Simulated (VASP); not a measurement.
# Zn (Immm) in VASP: a series of runs

The runs below take Zn through single point, with PBEsol.

All numbers are computed with VASP 6.6.1; they aren't measurements. Logs are shortened: lines on timing, memory, paths and dates and some standing lists are left out, and cuts for length are marked.

## (1) The cell of the first run

It takes space group Immm (No. 71, orthorhombic). Conventional cell: a = 2.938 Å, b = 3.060 Å, c = 3.121 Å, α = 90.00°, β = 90.00°, γ = 90.00°. Zn (site symmetry mmm) has 14 Zn at 2.63 to 3.12 Å within 3.5 Å.

## (2) Single point, PBEsol (normal strain along x -0.0400, normal strain along z +0.0200)

INCAR reads:

```
SYSTEM = Zn
ALGO = Fast
EDIFF = 1E-7
ENCUT = 520
GGA = PS
ISIF = 2
ISMEAR = 0
LASPH = .TRUE.
LCHARG = .FALSE.
LREAL = .FALSE.
LWAVE = .FALSE.
NBANDS = 12
NELM = 60
PREC = Accurate
SIGMA = 0.15
```

KPOINTS reads:

```
k-points
0
G
  20 20 20
  0 0 0
```

POSCAR reads:

```
Zn
1.0
   -1.4688715212      1.5300745013      1.5606759913
    1.4688715212     -1.5300745013      1.5606759913
    1.4688715212      1.5300745013     -1.5606759913
Zn
1
Direct
    0.0000000000      0.0000000000      0.0000000000
```

Potentials or basis: VASP PAW PBE potentials, release 64 (Zn).

Started as:

```bash
$ cat potpaw_PBE.64/Zn/POTCAR > POTCAR
$ mpirun -np 1 vasp_std > vasp.out
```

OUTCAR:

```text
SYSTEM = Zn
   EDIFF = 1E-7
   ENCUT = 520
   GGA = PS
   ISIF = 2
   ISMEAR = 0
   LASPH = .TRUE.
   LREAL = .FALSE.
   NELM = 60
   PREC = Accurate

 ion  position               nearest neighbor table
   1  0.000  0.000  0.000-

  LATTYP: Found a body centered orthorhombic cell.
 ALAT       =     2.9377430424
 B/A-ratio  =     1.0416666667
 C/A-ratio  =     1.0625000000

  Lattice vectors:

 A1 = (  -1.4688715212,   1.5300745013,   1.5606759913)
 A2 = (   1.4688715212,  -1.5300745013,   1.5606759913)
 A3 = (   1.4688715212,   1.5300745013,  -1.5606759913)

Analysis of symmetry for initial positions (statically):
=====================================================================
 Subroutine PRICEL returns:
 Original cell was already a primitive cell.

 Routine SETGRP: Setting up the symmetry group for a
 body centered orthorhombic supercell.

 Subroutine GETGRP returns: Found  8 space group operations
 (whereof  8 operations were pure point group operations)
 out of a pool of  8 trial point group operations.

The static configuration has the point symmetry D_2h.

Analysis of symmetry for dynamics (positions and initial velocities):
=====================================================================
 Subroutine PRICEL returns:
 Original cell was already a primitive cell.

 Routine SETGRP: Setting up the symmetry group for a
 body centered orthorhombic supercell.

 Subroutine GETGRP returns: Found  8 space group operations
 (whereof  8 operations were pure point group operations)
 out of a pool of  8 trial point group operations.

The dynamic configuration has the point symmetry D_2h.

 Subroutine INISYM returns: Found  8 space group operations
 (whereof  8 operations are pure point group operations),
 and found     1 'primitive' translations

----------------------------------------------------------------------------------------

                                     Primitive cell

  volume of cell :      14.0304

  direct lattice vectors                    reciprocal lattice vectors
    -1.468871521  1.530074501  1.560675991     0.000000000  0.326781473  0.320373994
     1.468871521 -1.530074501  1.560675991     0.340397368  0.000000000  0.320373994
     1.468871521  1.530074501 -1.560675991     0.340397368  0.326781473  0.000000000

  length of vectors
     2.633328896  2.633328896  2.633328896     0.457630448  0.467450387  0.471864917

  position of ions in fractional coordinates (direct lattice)
     0.000000000  0.000000000  0.000000000

  ion indices of the primitive-cell ions
   primitive index   ion index
                 1           1

----------------------------------------------------------------------------------------

 KPOINTS: k-points

Automatic generation of k-mesh.
 Grid dimensions read from file:
 generate k-points for:   20   20   20

 Generating k-lattice:

  Cartesian coordinates                     Fractional coordinates (reciprocal lattice)
     0.000000000  0.016339074  0.016018700     0.050000000  0.000000000 -0.000000000
     0.017019868  0.000000000  0.016018700     0.000000000  0.050000000  0.000000000
     0.017019868  0.016339074  0.000000000    -0.000000000  0.000000000  0.050000000

  Length of vectors
     0.022881522  0.023372519  0.023593246

  Shift w.r.t. Gamma in fractional coordinates (k-lattice)
     0.000000000  0.000000000  0.000000000

 Subroutine IBZKPT returns following result:
 ===========================================

 Found   1166 irreducible k-points:

 Following reciprocal coordinates:
            Coordinates               Weight
  0.000000  0.000000  0.000000      1.000000
  0.050000  0.000000 -0.000000      4.000000
  0.100000  0.000000 -0.000000      4.000000
  0.150000  0.000000  0.000000      4.000000
  0.200000  0.000000 -0.000000      4.000000
  0.250000  0.000000  0.000000      4.000000
[... 16 lines left out ...]
 -0.450000  0.050000 -0.000000      8.000000
 -0.400000  0.050000  0.000000      8.000000
 [... further k-points ...]
   k-points           NKPTS =   1166   k-points in BZ     NKDIM =   1166   number of bands    NBANDS=     12
   number of dos      NEDOS =    301   number of ions     NIONS =      1
   total plane-waves  NPLWV =   8000
   dimension x,y,z NGX =    20 NGY =   20 NGZ =   20
   dimension x,y,z NGXF=    40 NGYF=   40 NGZF=   40
   ions per type =               1
   NGX,Y,Z   is equivalent  to a cutoff of  12.63, 12.63, 12.63 a.u.
   NGXF,Y,Z  is equivalent  to a cutoff of  25.25, 25.25, 25.25 a.u.
 SYSTEM =  Zn
   PREC   = accura    normal or accurate (medium, high low for compatibility)
   ISTART =      0    job   : 0-new  1-cont  2-samecut
   ICHARG =      2    charge: 1-file 2-atom 10-const
   ISPIN  =      1    spin polarized calculation?
   LNONCOLLINEAR =      F non collinear calculations
   LSORBIT =      F    spin-orbit coupling
   LASPH  =      T    aspherical Exc in radial PAW
   ENCUT  =  520.0 eV  38.22 Ry    6.18 a.u.   4.90  4.90  4.90*2*pi/ulx,y,z
   NELM   =     60;   NELMIN=  2; NELMDL= -5     # of ELM steps
   EDIFF  = 0.1E-06   stopping-criterion for ELM
   LREAL  =      F    real-space projection
   EDIFFG = 0.1E-05   stopping-criterion for IOM
   NSW    =      0    number of steps for IOM
   IBRION =     -1    ionic relax: 0-MD 1-quasi-New 2-CG
   NFREE  =      0    steps in history (QN), initial steepest desc. (CG)
   ISIF   =      2    stress and relaxation
   ISYM   =      2    0-nonsym 1-usesym 2-fastsym
   POTIM  = 0.5000    time-step for ionic-motion
   TEBEG  =    0.0;   TEEND  =   0.0 temperature during run
   PSTRESS=    0.0 pullay stress
   NELECT =      12.0000    total number of electrons
   NUPDOWN=      -1.0000    fix difference up-down
   EMIN   =  10.00;   EMAX   =-10.00  energy-range for DOS
   EFERMI =   0.00;   METHOD = LEGACY
   ISMEAR =     0;   SIGMA  =   0.15  broadening in eV -4-tet -1-fermi 0-gaus
   EFERMI_NEDOS =   21; number of points for ismear=-14 and -15
   IALGO  =     68    algorithm
   IMIX   =      4    mixing-type and parameters
     AMIX     =   0.40;   BMIX     =  1.00
     AMIX_MAG =   1.60;   BMIX_MAG =  1.00
  volume/ion in A,a.u.               =      14.03        94.68
  Fermi-wavevector in a.u.,A,eV,Ry     =   1.553980  2.936597 32.856098  2.414855
  Thomas-Fermi vector in A             =   2.658133
   LORBIT       =      0    0 simple, 1 ext, 2 COOP (PROOUT), +10 PAW based schemes
   GGA     = PS    functional components
   LHFCALC =     F    Hartree Fock is set to
   AEXX    =    0.0000 exact exchange contribution
   IVDW    =     0    specifies the selected vdW correction
   LEPSILON=     F    determine dielectric tensor
   LRPA    =     F    only Hartree local field effects (RPA)
 non-spin polarized calculation
 RMM-DIIS sequential band-by-band and
 Gauss-broadening in eV      SIGMA  =   0.15
  energy-cutoff  :      520.00
  volume of cell :       14.03
 maximum number of plane-waves:       398
   NGX =  9   NGY =  9   NGZ =  9

 number of electron      11.9999996 magnetization

 Free energy of the ion-electron system (eV)
  ---------------------------------------------------
  ext. energy  EPLUGINS =         0.00000000
  ---------------------------------------------------
  free energy    TOTEN  =        -1.49755022 eV

  energy without entropy =       -1.49423594  energy(sigma->0) =       -1.49589308

 E-fermi :   3.7130     XC(G=0): -12.1442

 val. band max:        3.7118148962   @ k =   0.3000   0.3500   0.0500
 cond. band min:       3.7150711769   @ k =  -0.4500  -0.2500   0.1000
 fundamental gap:      0.0032562807
 Fermi energy:         3.7130345100

 k-point     1 :       0.0000    0.0000    0.0000
  band No.  band energies     occupation
      1      -7.5233      2.00000
      2      -4.4495      2.00000
      3      -4.3559      2.00000
      4      -4.3170      2.00000
      5      -3.8471      2.00000
      6      -3.7385      2.00000
      7      23.4713      0.00000
      8      23.5204      0.00000
      9      24.7407      0.00000
     10      25.0918      0.00000
     11      25.7141      0.00000
     12      26.0195      0.00000

 k-point     2 :       0.0500    0.0000   -0.0000
  band No.  band energies     occupation
      1      -7.4416      2.00000
      2      -4.4464      2.00000
      3      -4.3536      2.00000
      4      -4.3061      2.00000
      5      -3.8556      2.00000
      6      -3.7400      2.00000
      7      21.7871      0.00000
      8      23.4850      0.00000
      9      24.0276      0.00000
     10      24.6318      0.00000
     11      25.1944      0.00000
     12      25.3841      0.00000

 k-point     3 :       0.1000    0.0000   -0.0000
  band No.  band energies     occupation
      1      -7.1992      2.00000
      2      -4.4365      2.00000
      3      -4.3695      2.00000
      4      -4.2515      2.00000
      5      -3.8782      2.00000
      6      -3.7442      2.00000
      7      19.1748      0.00000
      8      22.7555      0.00000
      9      23.0140      0.00000
     10      24.2858      0.00000
     11      24.3922      0.00000
     12      24.5528      0.00000

 k-point     4 :       0.1500    0.0000    0.0000
  band No.  band energies     occupation
      1      -6.8068      2.00000
      2      -4.4158      2.00000
      3      -4.4029      2.00000
      4      -4.1563      2.00000
      5      -3.9064      2.00000
      6      -3.7500      2.00000
      7      16.5527      0.00000
      8      21.4608      0.00000
      9      21.9963      0.00000
     10      23.4726      0.00000
     11      23.9763      0.00000
     12      24.6381      0.00000

 k-point     5 :       0.2000    0.0000   -0.0000
  band No.  band energies     occupation
      1      -6.2939      2.00000
      2      -4.4464      2.00000
      3      -4.3626      2.00000
      4      -4.0320      2.00000
      5      -3.9293      2.00000
      6      -3.7564      2.00000
      7      14.0192      0.00000
      8      20.2577      0.00000
      9      20.9713      0.00000
     10      22.6776      0.00000
     11      23.5089      0.00000
     12      25.2444      0.00000
[... 228 lines left out ...]
      1      -5.1681      2.00000
      2      -4.6446      2.00000
      3      -3.8980      2.00000
      4      -3.7901      2.00000
      5      -3.4436      2.00000
      6       0.2002      2.00000
      7       2.8282      2.00000
      8      15.8423      0.00000
      9      17.3426      0.00000
     10      21.3467      0.00000
     11      23.1020      0.00000
     12      30.8416      0.00000

 k-point    22 :       0.5000    0.0500    0.0000
  band No.  band energies     occupation
      1      -5.1682      2.00000
      2      -4.6448      2.00000
      3      -3.9010      2.00000
      4      -3.7863      2.00000
      5      -3.4437      2.00000
      6       0.2192      2.00000
      7       2.8058      2.00000
      8      15.8610      0.00000
      9      17.3303      0.00000
     10      21.3508      0.00000
     11      23.0811      0.00000
     12      29.9938      0.00000

 k-point    23 :      -0.4500    0.0500   -0.0000
  band No.  band energies     occupation
      1      -5.1614      2.00000
      2      -4.6302      2.00000
      3      -3.9110      2.00000
      4      -3.7834      2.00000
      5      -3.4972      2.00000
      6      -0.9740      2.00000
      7       4.3239      0.00000
      8      16.0819      0.00000
      9      17.4929      0.00000
     10      21.4741      0.00000
     11      23.1260      0.00000
     12      28.9019      0.00000

 k-point    24 :      -0.4000    0.0500    0.0000
  band No.  band energies     occupation
      1      -5.1643      2.00000
      2      -4.6022      2.00000
      3      -3.9245      2.00000
      4      -3.7853      2.00000
      5      -3.6007      2.00000
      6      -2.1797      2.00000
      7       6.2004      0.00000
      8      16.4989      0.00000
      9      17.8274      0.00000
     10      21.7182      0.00000
     11      23.2376      0.00000
     12      27.8132      0.00000

 [... further k-points ...]

------------------------ aborting loop because EDIFF is reached ----------------------------------------

  FORCE on cell =-STRESS in cart. coord.  units (eV):
  Direction    XX          YY          ZZ          XY          YZ          ZX
  --------------------------------------------------------------------------------------
  -------------------------------------------------------------------------------------
  Total        0.0160626      0.2281097      0.3141577      0.0000000      0.0000000      0.0000000
  in kB        1.8342437     26.0486503     35.8747778      0.0000000      0.0000000      0.0000000
  external PRESSURE =      21.2525573 kB  Pullay stress =       0.0000000 kB

 VOLUME and BASIS-vectors are now :
 -----------------------------------------------------------------------------
  energy-cutoff  :      520.00
  volume of cell :       14.03
      direct lattice vectors                 reciprocal lattice vectors
    -1.468871521  1.530074501  1.560675991     0.000000000  0.326781473  0.320373994
     1.468871521 -1.530074501  1.560675991     0.340397368  0.000000000  0.320373994
     1.468871521  1.530074501 -1.560675991     0.340397368  0.326781473  0.000000000

 POSITION                                       TOTAL-FORCE (eV/Angst)
 -----------------------------------------------------------------------------------
      0.00000      0.00000      0.00000        -0.000000      0.000000     -0.000000
 -----------------------------------------------------------------------------------
    total drift:                                0.000000     -0.000000      0.000000

  FREE ENERGIE OF THE ION-ELECTRON SYSTEM (eV)
  ---------------------------------------------------
  free  energy   TOTEN  =        -1.4975502201 eV

  energy  without entropy=       -1.4942359418  energy(sigma->0) =       -1.49589308
```

Wall time 2.4 min (1 thread of Intel Xeon Platinum 8259CL at 2.50GHz (Skylake/Cascade Lake), shared host); peak memory 0.29 GiB.

What came out:

```
Free energy            : -1.4976 eV
Pressure               : 2.1 GPa
Band gap on the k mesh : zero (bands 6 and 7 overlap by 4.88 eV)
```

Caveat: the cell differs from its parent crystal (normal strain along x -0.0400, normal strain along z +0.0200); the PAW data sets were made with another functional, which shifts forces and pressure a little.

(Continued in part 2 of 3.)
